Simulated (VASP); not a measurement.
Input of a VASP 6.6.1 run:

Contents of INCAR:

```
SYSTEM = Mg3ZnS4
ALGO = Normal
EDIFF = 1E-6
ENCUT = 520
GGA = PE
ISIF = 2
ISMEAR = 0
LASPH = .TRUE.
LCHARG = .FALSE.
LREAL = .FALSE.
LWAVE = .FALSE.
NBANDS = 31
NELM = 60
PREC = Accurate
SIGMA = 0.01
```

KPOINTS

```
k-points
0
G
  6 6 6
  0 0 0
```

File POSCAR:

```
Mg3ZnS4
1.0
   -2.7900071110      2.7900071110      5.5712109201
    2.7900071110     -2.7900071110      5.5712109201
    2.7900071110      2.7900071110     -5.5712109201
Mg S Zn
3 4 1
Direct
    0.7500000000      0.2500000000      0.5000000000
    0.5000000000      0.5000000000      0.0000000000
    0.2500000000      0.7500000000      0.5000000000
    0.1207126218      0.6349519402      0.0000000000
    0.8792873782      0.8792873782      0.5142393183
    0.6349519402      0.1207126218      0.0000000000
    0.3650480598      0.3650480598      0.4857606817
    0.0000000000      0.0000000000      0.0000000000
```

Potentials or basis: VASP PAW PBE potentials, release 64 (Mg, S, Zn).

Run with:

```bash
$ cat potpaw_PBE.64/Mg/POTCAR potpaw_PBE.64/S/POTCAR potpaw_PBE.64/Zn/POTCAR > POTCAR
$ mpirun -np 1 vasp_std > vasp.out
```

Q: Estimate the pressure.

A: 1.8 GPa.

Q: What does it give for the band gap on the k mesh?

A: 3.13 eV.

Q: Estimate the largest force.

A: 0.026 eV/Å.

Forces on the atoms (eV/Å):
```
Mg   0.000  0.000  0.000
Mg   0.000  0.000  0.000
Mg   0.000  0.000  0.000
S   -0.016  0.016 -0.011
S   -0.016 -0.016  0.011
S    0.016 -0.016 -0.011
S    0.016  0.016  0.011
Zn   0.000  0.000  0.000
```

A k mesh can miss the band edges.

Run time: the PBE single point behind this (8 atoms in its input) needed 4 min on one MPI rank of AMD EPYC 7R13 (Zen 3). The host was shared, so the time is rough.
